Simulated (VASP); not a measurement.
# MgO (P3m1) in VASP: single point with PBE

Aim: the single point of MgO with PBE.

Everything below comes from runs of VASP 6.6.1. Logs are shortened: lines on timing, memory, paths and dates and some standing lists are left out, and cuts for length are marked.

## Step 1: The cell of the first run

It takes space group P3m1 (No. 156, trigonal). Conventional cell: a = 3.280 Å, b = 3.280 Å, c = 10.515 Å, α = 90.00°, β = 90.00°, γ = 120.00°. Mg (site symmetry 3m) has 4 O at 1.99 to 2.00 Å within 2.6 Å. Within 2.6 Å of Mg (site symmetry 3m) lie 4 O at 1.99 to 2.01 Å. Mg (site symmetry 3m) has 4 O at 1.57 to 1.99 Å within 2.1 Å. Mg (site symmetry 3m) has 4 O at 1.99 to 2.18 Å within 2.6 Å. Within 2.6 Å of O (site symmetry 3m) lie 4 Mg at 1.99 Å. O (site symmetry 3m) has 4 Mg at 1.57 to 2.18 Å within 2.2 Å. Within 2.6 Å of O (site symmetry 3m) lie 4 Mg at 2.00 to 2.01 Å. O (site symmetry 3m) has 4 Mg at 1.99 Å within 2.6 Å.

## Step 2: Single point, PBE (atom 6 (O) moved by +0.000 Å along [1 0 0] and +0.440 Å along [0 0 1])

The input, INCAR:

```
SYSTEM = MgO
PREC = Accurate
ENCUT = 840
EDIFF = 1E-6
ISMEAR = 0
SIGMA = 0.05
LREAL = .False.
LASPH = .True.
NELM = 120
ALGO = Normal
ISIF = 2
LWAVE = .False.
LCHARG = .False.
GGA = PE
NBANDS = 42
GGA_COMPAT = .False.
```

The input, KPOINTS:

```
regular mesh
0
Gamma
  9 9 2
  0 0 0
```

The input, POSCAR:

```
MgO
1.0
    3.2803754002      0.0000000000      0.0000000000
   -1.6401877001      2.8408884305      0.0000000000
    0.0000000000      0.0000000000     10.5147056238
Mg O
4 4
Direct
    0.3333333333      0.6666666667      0.9694791811
    0.0000000000      0.0000000000      0.2208070585
    0.0000000000      0.0000000000      0.7208070585
    0.6666666667      0.3333333333      0.4694791811
    0.3333333333      0.6666666667      0.7800540723
    0.0000000000      0.0000000000      0.5715040230
    0.0000000000      0.0000000000      0.0296578681
    0.6666666667      0.3333333333      0.2800540723
```

Potentials or basis: VASP PAW PBE potentials, release 64 (Mg_sv, O).

The run is started by

```bash
$ cat potpaw_PBE.64/Mg_sv/POTCAR potpaw_PBE.64/O/POTCAR > POTCAR
$ mpirun -np 1 vasp_std > vasp.out
```

OUTCAR:

```text
SYSTEM = MgO
   PREC = Accurate
   ENCUT = 840
   EDIFF = 1E-6
   ISMEAR = 0
   LREAL = .False.
   LASPH = .True.
   NELM = 120
   ISIF = 2
   GGA = PE

 ion  position               nearest neighbor table
   1  0.333  0.667  0.969-   5 1.99   7 2.00   7 2.00   7 2.00
   2  0.000  0.000  0.221-   8 1.99   8 1.99   8 1.99   7 2.01
   3  0.000  0.000  0.721-   6 1.57   5 1.99   5 1.99   5 1.99
   4  0.667  0.333  0.469-   8 1.99
   5  0.333  0.667  0.780-   1 1.99   3 1.99   3 1.99   3 1.99
   6  0.000  0.000  0.572-   3 1.57
   7  0.000  0.000  0.030-   1 2.00   1 2.00   1 2.00   2 2.01
   8  0.667  0.333  0.280-   4 1.99   2 1.99   2 1.99   2 1.99

  LATTYP: Found a hexagonal cell.
 ALAT       =     3.2803754002
 C/A-ratio  =     3.2053360793

  Lattice vectors:

 A1 = (   3.2803754002,   0.0000000000,   0.0000000000)
 A2 = (  -1.6401877001,   2.8408884305,   0.0000000000)
 A3 = (   0.0000000000,   0.0000000000,  10.5147056238)

Analysis of symmetry for initial positions (statically):
=====================================================================
 Subroutine PRICEL returns:
 Original cell was already a primitive cell.

 Routine SETGRP: Setting up the symmetry group for a
 hexagonal supercell.

 Subroutine GETGRP returns: Found  6 space group operations
 (whereof  6 operations were pure point group operations)
 out of a pool of 24 trial point group operations.

The static configuration has the point symmetry C_3v.

Analysis of symmetry for dynamics (positions and initial velocities):
=====================================================================
 Subroutine PRICEL returns:
 Original cell was already a primitive cell.

 Routine SETGRP: Setting up the symmetry group for a
 hexagonal supercell.

 Subroutine GETGRP returns: Found  6 space group operations
 (whereof  6 operations were pure point group operations)
 out of a pool of 24 trial point group operations.

The dynamic configuration has the point symmetry C_3v.

 Subroutine INISYM returns: Found  6 space group operations
 (whereof  6 operations are pure point group operations),
 and found     1 'primitive' translations

----------------------------------------------------------------------------------------

                                     Primitive cell

  volume of cell :      97.9884

  direct lattice vectors                    reciprocal lattice vectors
     3.280375400  0.000000000  0.000000000     0.304843159  0.176001280  0.000000000
    -1.640187700  2.840888431  0.000000000     0.000000000  0.352002560  0.000000000
     0.000000000  0.000000000 10.514705624     0.000000000  0.000000000  0.095104897

  length of vectors
     3.280375400  3.280375400 10.514705624     0.352002560  0.352002560  0.095104897

  position of ions in fractional coordinates (direct lattice)
     0.333333333  0.666666667  0.969479181
     0.000000000  0.000000000  0.220807059
     0.000000000  0.000000000  0.720807059
     0.666666667  0.333333333  0.469479181
     0.333333333  0.666666667  0.780054072
     0.000000000  0.000000000  0.571504023
     0.000000000  0.000000000  0.029657868
     0.666666667  0.333333333  0.280054072

  ion indices of the primitive-cell ions
   primitive index   ion index
                 1           1
                 2           2
                 3           3
                 4           4
                 5           5
                 6           6
                 7           7
                 8           8

----------------------------------------------------------------------------------------

 KPOINTS: regular mesh

Automatic generation of k-mesh.
 Grid dimensions read from file:
 generate k-points for:    9    9    2

 Generating k-lattice:

  Cartesian coordinates                     Fractional coordinates (reciprocal lattice)
     0.033871462  0.019555698  0.000000000     0.111111111  0.000000000  0.000000000
     0.000000000  0.039111396  0.000000000     0.000000000  0.111111111  0.000000000
     0.000000000  0.000000000  0.047552449     0.000000000  0.000000000  0.500000000

  Length of vectors
     0.039111396  0.039111396  0.047552449

  Shift w.r.t. Gamma in fractional coordinates (k-lattice)
     0.000000000  0.000000000  0.000000000

 Subroutine IBZKPT returns following result:
 ===========================================

 Found     24 irreducible k-points:

 Following reciprocal coordinates:
            Coordinates               Weight
  0.000000  0.000000  0.000000      1.000000
  0.111111  0.000000  0.000000      6.000000
  0.222222  0.000000  0.000000      6.000000
  0.333333  0.000000  0.000000      6.000000
  0.444444  0.000000  0.000000      6.000000
  0.111111  0.111111  0.000000      6.000000
[... 16 lines left out ...]
  0.333333  0.222222  0.500000     12.000000
  0.333333  0.333333  0.500000      2.000000
   k-points           NKPTS =     24   k-points in BZ     NKDIM =     24   number of bands    NBANDS=     42
   number of dos      NEDOS =    301   number of ions     NIONS =      8
   total plane-waves  NPLWV = 102400
   dimension x,y,z NGX =    32 NGY =   32 NGZ =  100
   dimension x,y,z NGXF=    64 NGYF=   64 NGZF=  200
   ions per type =               4   4
   NGX,Y,Z   is equivalent  to a cutoff of  16.22, 16.22, 15.81 a.u.
   NGXF,Y,Z  is equivalent  to a cutoff of  32.43, 32.43, 31.62 a.u.
 SYSTEM =  MgO
   PREC   = accura    normal or accurate (medium, high low for compatibility)
   ISTART =      0    job   : 0-new  1-cont  2-samecut
   ICHARG =      2    charge: 1-file 2-atom 10-const
   ISPIN  =      1    spin polarized calculation?
   LNONCOLLINEAR =      F non collinear calculations
   LSORBIT =      F    spin-orbit coupling
   LASPH  =      T    aspherical Exc in radial PAW
   ENCUT  =  840.0 eV  61.74 Ry    7.86 a.u.   7.75  7.75 24.85*2*pi/ulx,y,z
   NELM   =    120;   NELMIN=  2; NELMDL= -5     # of ELM steps
   EDIFF  = 0.1E-05   stopping-criterion for ELM
   LREAL  =      F    real-space projection
   EDIFFG = 0.1E-04   stopping-criterion for IOM
   NSW    =      0    number of steps for IOM
   IBRION =     -1    ionic relax: 0-MD 1-quasi-New 2-CG
   NFREE  =      0    steps in history (QN), initial steepest desc. (CG)
   ISIF   =      2    stress and relaxation
   ISYM   =      2    0-nonsym 1-usesym 2-fastsym
   POTIM  = 0.5000    time-step for ionic-motion
   TEBEG  =    0.0;   TEEND  =   0.0 temperature during run
   PSTRESS=    0.0 pullay stress
   NELECT =      64.0000    total number of electrons
   NUPDOWN=      -1.0000    fix difference up-down
   EMIN   =  10.00;   EMAX   =-10.00  energy-range for DOS
   EFERMI =   0.00;   METHOD = LEGACY
   ISMEAR =     0;   SIGMA  =   0.05  broadening in eV -4-tet -1-fermi 0-gaus
   EFERMI_NEDOS =   21; number of points for ismear=-14 and -15
   IALGO  =     38    algorithm
   IMIX   =      4    mixing-type and parameters
     AMIX     =   0.40;   BMIX     =  1.00
     AMIX_MAG =   1.60;   BMIX_MAG =  1.00
  volume/ion in A,a.u.               =      12.25        82.66
  Fermi-wavevector in a.u.,A,eV,Ry     =   1.420397  2.684162 27.450146  2.017529
  Thomas-Fermi vector in A             =   2.541317
   LORBIT       =      0    0 simple, 1 ext, 2 COOP (PROOUT), +10 PAW based schemes
   GGA     = PE    functional components
   LHFCALC =     F    Hartree Fock is set to
   AEXX    =    0.0000 exact exchange contribution
   IVDW    =     0    specifies the selected vdW correction
   LEPSILON=     F    determine dielectric tensor
   LRPA    =     F    only Hartree local field effects (RPA)
 non-spin polarized calculation
 Gauss-broadening in eV      SIGMA  =   0.05
  energy-cutoff  :      840.00
  volume of cell :       97.99
 maximum number of plane-waves:      5472
 NGX is ok and might be reduce to    32

 number of electron      63.9999991 magnetization

 Free energy of the ion-electron system (eV)
  ---------------------------------------------------
  ext. energy  EPLUGINS =         0.00000000
  ---------------------------------------------------
  free energy    TOTEN  =       -44.58793494 eV

  energy without entropy =      -44.58793494  energy(sigma->0) =      -44.58793494

 E-fermi :   1.8334     XC(G=0):  -9.8266

 val. band max:        1.5893187167   @ k =   0.0000   0.0000   0.0000
 cond. band min:       3.3243075126   @ k =   0.0000   0.0000   0.0000
 fundamental gap:      1.7349887959
 Fermi energy:         1.8333878840

 k-point     1 :       0.0000    0.0000    0.0000
  band No.  band energies     occupation
      1     -72.5130      2.00000
      2     -72.0827      2.00000
      3     -70.8261      2.00000
      4     -69.3719      2.00000
      5     -39.2872      2.00000
      6     -39.2872      2.00000
[... 34 lines left out ...]
     41      14.1049      0.00000
     42      15.4102      0.00000

 k-point     2 :       0.1111    0.0000    0.0000
  band No.  band energies     occupation
      1     -72.5128      2.00000
      2     -72.0825      2.00000
      3     -70.8259      2.00000
      4     -69.3717      2.00000
      5     -39.2896      2.00000
      6     -39.2878      2.00000
[... 34 lines left out ...]
     41      14.1430      0.00000
     42      14.5864      0.00000

 k-point     3 :       0.2222    0.0000    0.0000
  band No.  band energies     occupation
      1     -72.5123      2.00000
      2     -72.0819      2.00000
      3     -70.8254      2.00000
      4     -69.3711      2.00000
      5     -39.2954      2.00000
      6     -39.2892      2.00000
[... 897 lines left out ...]
      4     -69.3700      2.00000
      5     -39.3042      2.00000
      6     -39.2966      2.00000
[... 34 lines left out ...]
     41      12.5215      0.00000
     42      13.1005      0.00000

 k-point    24 :       0.3333    0.3333    0.5000
  band No.  band energies     occupation
      1     -72.5114      2.00000
      2     -72.0808      2.00000
      3     -70.8242      2.00000
      4     -69.3699      2.00000
      5     -39.3022      2.00000
      6     -39.3000      2.00000
[... 34 lines left out ...]
     41      12.7817      0.00000
     42      12.8788      0.00000

------------------------ aborting loop because EDIFF is reached ----------------------------------------

  FORCE on cell =-STRESS in cart. coord.  units (eV):
  Direction    XX          YY          ZZ          XY          YZ          ZX
  --------------------------------------------------------------------------------------
  -------------------------------------------------------------------------------------
  Total       -0.6296691     -0.6296691     13.3102555      0.0000000      0.0000000      0.0000000
  in kB      -10.2955167    -10.2955167    217.6316891      0.0000000      0.0000000      0.0000000
  external PRESSURE =      65.6802186 kB  Pullay stress =       0.0000000 kB

 VOLUME and BASIS-vectors are now :
 -----------------------------------------------------------------------------
  energy-cutoff  :      840.00
  volume of cell :       97.99
      direct lattice vectors                 reciprocal lattice vectors
     3.280375400  0.000000000  0.000000000     0.304843159  0.176001280  0.000000000
    -1.640187700  2.840888431  0.000000000     0.000000000  0.352002560  0.000000000
     0.000000000  0.000000000 10.514705624     0.000000000  0.000000000  0.095104897

 POSITION                                       TOTAL-FORCE (eV/Angst)
 -----------------------------------------------------------------------------------
     -0.00000      1.89393     10.19379        -0.000000     -0.000000     -0.860674
      0.00000      0.00000      2.32172         0.000000     -0.000000     -0.872076
      0.00000      0.00000      7.57907        -0.000000     -0.000000     10.025129
      1.64019      0.94696      4.93644        -0.000000     -0.000000      2.558160
     -0.00000      1.89393      8.20204         0.000000      0.000000      0.962096
      0.00000      0.00000      6.00920         0.000000     -0.000000    -13.513716
      0.00000      0.00000      0.31184        -0.000000     -0.000000      0.874249
      1.64019      0.94696      2.94469        -0.000000     -0.000000      0.826832
 -----------------------------------------------------------------------------------
    total drift:                                0.000000      0.000000      0.000817

  FREE ENERGIE OF THE ION-ELECTRON SYSTEM (eV)
  ---------------------------------------------------
  free  energy   TOTEN  =       -44.5879349413 eV

  energy  without entropy=      -44.5879349413  energy(sigma->0) =      -44.58793494
```

Run time: 3.6 min. Hardware: 1 thread of Intel Xeon Platinum 8488C (Sapphire Rapids), shared host; peak memory 0.38 GiB.

What came out:

| Quantity | Value |
| --- | --- |
| Free energy | -44.5879 eV |
| Pressure | 6.6 GPa |
| Largest force | 13.514 eV/Å |
| Band gap on the k mesh | 1.74 eV |

Forces in eV/Å, atoms in the order of the input:
```
Mg    0.000   0.000  -0.861
Mg    0.000   0.000  -0.872
Mg    0.000   0.000  10.025
Mg    0.000   0.000   2.558
O     0.000   0.000   0.962
O     0.000   0.000 -13.514
O     0.000   0.000   0.874
O     0.000   0.000   0.827
```

Caveat: the cell differs from its parent crystal (atom 6 (O) moved by +0.000 Å along [1 0 0] and +0.440 Å along [0 0 1]); the stress differs along the axes, from -1 to 22 GPa; forces of over 1 eV/Å act on the atoms, so gaps and moduli don't describe the material at rest. A k mesh can miss the band edges.
